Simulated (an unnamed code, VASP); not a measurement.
# CO2: VASP beside the unnamed code

Contents of POSCAR:

```
CO2
1.0
    4.2757862373      0.0000000000      0.0000000000
    0.0000000000      4.2757862373      0.0000000000
    0.0000000000      0.0000000000      4.7271620713
C O
2 4
Direct
    0.5000000000      0.5000000000      0.5000000000
    0.0000000000      0.0000000000      0.0000000000
    0.3080897199      0.6919102801      0.5000000000
    0.6919102801      0.3080897199      0.5000000000
    0.1919102801      0.1919102801      0.0000000000
    0.8080897199      0.8080897199      0.0000000000
```

Contents of INCAR.step1:

```
SYSTEM = CO2
PREC = Accurate
ENCUT = 600
ISMEAR = 0
SIGMA = 0.02
LREAL = .FALSE.
LASPH = .TRUE.
NELM = 80
GGA = PE
ALGO = Normal
EDIFF = 1E-4
LWAVE = .TRUE.
LCHARG = .FALSE.
```

The input INCAR.step2:

```
SYSTEM = CO2
PREC = Accurate
ENCUT = 600
EDIFF = 1E-6
ISMEAR = 0
SIGMA = 0.02
LREAL = .FALSE.
LASPH = .TRUE.
NELM = 80
ALGO = Normal
ISIF = 3
LWAVE = .FALSE.
LCHARG = .FALSE.
METAGGA = R2SCAN
LMIXTAU = .TRUE.
IBRION = 2
NSW = 100
EDIFFG = -0.01
ISTART = 1
```

KPOINTS

```
regular mesh
0
G
  6 6 6
  0 0 0
```

Input for the unnamed code:

```yaml
crystal:
  lattice:
    - [4.2757862373, 0.0, 0.0]
    - [0.0, 4.2757862373, 0.0]
    - [0.0, 0.0, 4.7271620713]
  atoms:
    - { symbol: C, position: [0.5, 0.5, 0.5] }
    - { symbol: C, position: [0.0, 0.0, 0.0] }
    - { symbol: O, position: [0.3080897199, 0.6919102801, 0.5] }
    - { symbol: O, position: [0.6919102801, 0.3080897199, 0.5] }
    - { symbol: O, position: [0.1919102801, 0.1919102801, 0.0] }
    - { symbol: O, position: [0.8080897199, 0.8080897199, 0.0] }
basis:
  ecutwfc: 500
kpoints:
  mp_grid: { grid: [6, 6, 6] }
hamiltonian:
  xc: r2scan
scf:
  occupations: { method: gaussian, width: 0.02 }
output:
  forces: true
  stress: true
  eigenvalues: true
relax:
  adjacent_minimum: "off"
  f_tol: 0.01
  max_steps: 80
  cell: { stress_tol: 0.05 }
```

Alike in both runs: task relaxation of cell and atoms; functional r2SCAN; k mesh 6 × 6 × 6; occupations gaussian, width 0.02 eV; no spin polarisation.

```csv
,VASP,unnamed code
version,VASP 6.6.1,unnamed code
potentials or method,"VASP PAW PBE potentials, release 64 (C, O)","scalar-relativistic, plane waves, PAW"
plane-wave cutoff (eV),600,500
valence electrons in the cell,32,32
```

VASP gave:

| Item | Value |
| --- | --- |
| gap on the k mesh at the Fermi level, each at its own relaxed structure (eV) | 7.19 |
| relaxed volume (Å³/atom) | 13.87 |
| relaxed length of the cell vector where the two differ most in proportion (Å) | 4.238 |

**Question.** Which values does the unnamed code return?

**Answer.** gap on the k mesh at the Fermi level, each at its own relaxed structure (eV): 7.29; relaxed volume (Å³/atom): 14.75; relaxed length of the cell vector where the two differ most in proportion (Å): 4.370.

VASP's potentials were made for PBE, not for r2SCAN. One of these differences is far larger than is usual between the two programs; its cause wasn't traced.

Noted on VASP's run: the standard files for N, O and F lose accuracy on very short bonds.

Run times:

|  | VASP | unnamed code |
| --- | --- | --- |
| wall time | not given | 57 s |
| run on | 1 core | 1 thread |
| processor | Intel Xeon 6975P-C (Granite Rapids) | Intel Xeon Platinum 8488C (Sapphire Rapids) |
| launch command | `mpirun -np 1 vasp_std > vasp.out` | `dft run input.yaml --threads 1 --pin off --max-ram 2560MiB --backend cpu --events-out ev --progress --plain --runs-dir out` |

Each run was timed once on a host shared with other jobs, which can slow it. The unnamed code's time covers its whole relaxation, of 7 steps. The unnamed code was a development build.
